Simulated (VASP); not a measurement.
# CuO (Pm) in VASP: notebook, part 2 of 2

VASP 6.6.1. The steps go on from the part before.

## (3) Single point, PBE (all Cu atoms moved +0.150 Å, as atom 1 along Cartesian [1 1 0])

INCAR reads:

```
PREC = Accurate
ENCUT = 520
EDIFF = 1E-6
ISMEAR = 0
SIGMA = 0.15
LREAL = F
LASPH = T
NELM = 100
ALGO = Fast
ISIF = 2
LWAVE = F
LCHARG = F
GGA = PE
NBANDS = 25
```

KPOINTS reads:

```
Automatic mesh
0
Gamma
  16 16 10
```

POSCAR reads:

```
CuO
1.0
    2.0821496890     -2.0879424390      0.0000000000
    2.0821496890      2.0879424390      0.0000000000
    0.0000000000      0.0000000000      5.1512621043
Cu O
2 2
Direct
    0.0000706644      0.5508699657      0.0000000000
    0.5000706644      0.0508699657      0.5000000000
    0.5000000000      0.5000000000      0.2500000000
    0.5000000000      0.5000000000      0.7500000000
```

Potentials or basis: VASP PAW PBE potentials, release 64 (Cu, O).

Started as:

```sh
> cat potpaw_PBE.64/Cu/POTCAR potpaw_PBE.64/O/POTCAR > POTCAR
> mpirun -np 1 vasp_std > vasp.out
```

OUTCAR:

```text
PREC = Accurate
   ENCUT = 520
   EDIFF = 1E-6
   ISMEAR = 0
   LREAL = F
   LASPH = T
   NELM = 100
   ISIF = 2
   GGA = PE

 ion  position               nearest neighbor table
   1  0.000  0.551  0.000-   3 1.96   4 1.96   3 1.96   4 1.96
   2  0.500  0.051  0.500-   3 1.85   4 1.85   3 2.07   4 2.07
   3  0.500  0.500  0.250-   2 1.85   1 1.96   1 1.96   2 2.07
   4  0.500  0.500  0.750-   2 1.85   1 1.96   1 1.96   2 2.07

  LATTYP: Found a base centered orthorhombic cell.
 ALAT       =     4.1642993780
 B/A-ratio  =     1.0027821006
 C/A-ratio  =     1.2370057089

  Lattice vectors:

 A1 = (   2.0821496890,  -2.0879424390,   0.0000000000)
 A2 = (   2.0821496890,   2.0879424390,   0.0000000000)
 A3 = (   0.0000000000,   0.0000000000,   5.1512621043)

Analysis of symmetry for initial positions (statically):
=====================================================================
 Subroutine PRICEL returns:
 Original cell was already a primitive cell.

 Routine SETGRP: Setting up the symmetry group for a
[... 171 lines left out ...]

  energy without entropy =      -19.51346677  energy(sigma->0) =      -19.52502939

 E-fermi :   4.7271     XC(G=0): -11.2560

 val. band max:        4.7231106443   @ k =   0.0625  -0.0000   0.5000
 cond. band min:       4.7292871679   @ k =   0.2500  -0.4375  -0.4000
 fundamental gap:      0.0061765236
 Fermi energy:         4.7271297433

 k-point     1 :       0.0000    0.0000    0.0000
  band No.  band energies     occupation
      1     -14.9465      2.00000
      2     -13.6737      2.00000
      3      -3.2258      2.00000
      4      -0.6753      2.00000
      5      -0.5561      2.00000
      6       0.7183      2.00000
[... 661 lines left out ...]
     24      18.8671      0.00000
     25      19.4247      0.00000

 [... further k-points ...]

------------------------ aborting loop because EDIFF is reached ----------------------------------------

  FORCE on cell =-STRESS in cart. coord.  units (eV):
  Direction    XX          YY          ZZ          XY          YZ          ZX
  --------------------------------------------------------------------------------------
  -------------------------------------------------------------------------------------
  Total        0.4201678      0.4129994      1.1225174      0.3064401      0.0000000      0.0000000
  in kB       15.0300071     14.7735855     40.1540677     10.9618060      0.0000000      0.0000000
  external PRESSURE =      23.3192201 kB  Pullay stress =       0.0000000 kB

 VOLUME and BASIS-vectors are now :
 -----------------------------------------------------------------------------
  energy-cutoff  :      520.00
  volume of cell :       44.79
      direct lattice vectors                 reciprocal lattice vectors
     2.082149689 -2.087942439  0.000000000     0.240136433 -0.239470203  0.000000000
     2.082149689  2.087942439  0.000000000     0.240136433  0.239470203  0.000000000
     0.000000000  0.000000000  5.151262104     0.000000000  0.000000000  0.194127183

 POSITION                                       TOTAL-FORCE (eV/Angst)
 -----------------------------------------------------------------------------------
      1.14714      1.15004      0.00000        -0.447511     -0.450038      0.000000
      1.14714     -0.93791      2.57563        -1.520416     -1.522974      0.000000
      2.08215      0.00000      1.28782         0.983964      0.986506     -0.390344
      2.08215      0.00000      3.86345         0.983964      0.986506      0.390344
 -----------------------------------------------------------------------------------
    total drift:                               -0.000288     -0.000227      0.000011

  FREE ENERGIE OF THE ION-ELECTRON SYSTEM (eV)
  ---------------------------------------------------
  free  energy   TOTEN  =       -19.5365920041 eV

  energy  without entropy=      -19.5134667685  energy(sigma->0) =      -19.52502939
```

stdout:

```text
POSCAR found type information on POSCAR CuO
 POSCAR found :  2 types and       4 ions
 scaLAPACK will be used
 LDA part: xc-table for (Slater+PW92), standard interpolation
 POSCAR, INCAR and KPOINTS ok, starting setup
 FFT: planning ... GRIDC
 FFT: planning ... GRID_SOFT
 FFT: planning ... GRID
 WAVECAR not read
 entering main loop
WARNING in EDDRMM: call to ZHEGV failed, returncode =   8  4     23
WARNING in EDDRMM: call to ZHEGV failed, returncode =   8  4     24
WARNING in EDDRMM: call to ZHEGV failed, returncode =   6  3     24
WARNING in EDDRMM: call to ZHEGV failed, returncode =   8  4     24
WARNING in EDDRMM: call to ZHEGV failed, returncode =   6  3     23
```

It took 20 min on 1 thread of Oxide Virtual Turin-like, shared host; peak memory 0.71 GiB.

Results:

* Free energy: -19.5366 eV
* Pressure: 2.3 GPa
* Largest force: 2.152 eV/Å
* Band gap on the k mesh: zero (bands 17 and 18 overlap by 1.03 eV)

Forces in eV/Å, atoms in the order of the input:
```
Cu  -0.448 -0.450  0.000
Cu  -1.520 -1.523  0.000
O    0.984  0.987 -0.390
O    0.984  0.987  0.390
```

Stress tensor (GPa, compression positive):
```
1.50 1.10 0.00
1.10 1.48 0.00
0.00 0.00 4.02
```

Caveat: the cell differs from its parent crystal (all Cu atoms moved +0.150 Å, as atom 1 along Cartesian [1 1 0]); semilocal functionals often make such compounds metallic where correlation or magnetic order opens a gap, which also shifts bond lengths; forces of over 1 eV/Å act on the atoms, so gaps and moduli don't describe the material at rest.
